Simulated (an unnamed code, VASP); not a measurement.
# One calculation of Zn4Se3S, two programs

```
Zn Se S
1.0
     4.00154    0.00000    0.00000
     0.00000    8.00889    0.00000
     0.00000    0.00000    5.65693
Zn Se S
4 3 1
Direct
  0.00000 0.74071 0.99347
  0.50000 0.50000 0.51769
  0.00000 0.25929 0.99347
  0.50000 0.00000 0.49475
  0.50000 0.74483 0.25012
  0.50000 0.25517 0.25012
  0.00000 0.00000 0.75089
  0.00000 0.50000 0.74947
```

Alike in both runs: task relaxation of cell and atoms; functional PBE; k mesh 8 × 4 × 6; occupations gaussian, width 0.02 eV; no spin polarisation.

```csv
,VASP,unnamed code
version,VASP 6.6.1,unnamed code
potentials or method,"VASP PAW PBE potentials, release 64 (Zn, Se, S)","scalar-relativistic, plane waves, PAW"
plane-wave cutoff (eV),600,420
valence electrons in the cell,72,102
```

```tsv
	VASP	unnamed code	unnamed code less VASP
gap on the k mesh at the Fermi level, each at its own relaxed structure (eV)	1.27	1.28	+0.013
relaxed volume (Å³/atom)	22.74	22.66	-0.081
relaxed length of the cell vector where the two differ most in proportion (Å)	4.006	4.002	-0.0048
```

VASP's potentials hold 72 valence electrons a cell and the unnamed code's 102, so a difference there can come from the potentials and not from the codes.

How long it took:

- unnamed code: 35 s of wall time on 4 threads of an Intel Xeon Platinum 8375C (Ice Lake), started by `dft run input.yaml --threads 4 --pin off --max-ram 8192MiB --backend cpu --events-out ev --progress --plain --runs-dir out`.

Each time is that of a single run on a host shared with other jobs, which can slow it. The unnamed code's time covers its whole relaxation, of 2 steps. The unnamed code was a development build.
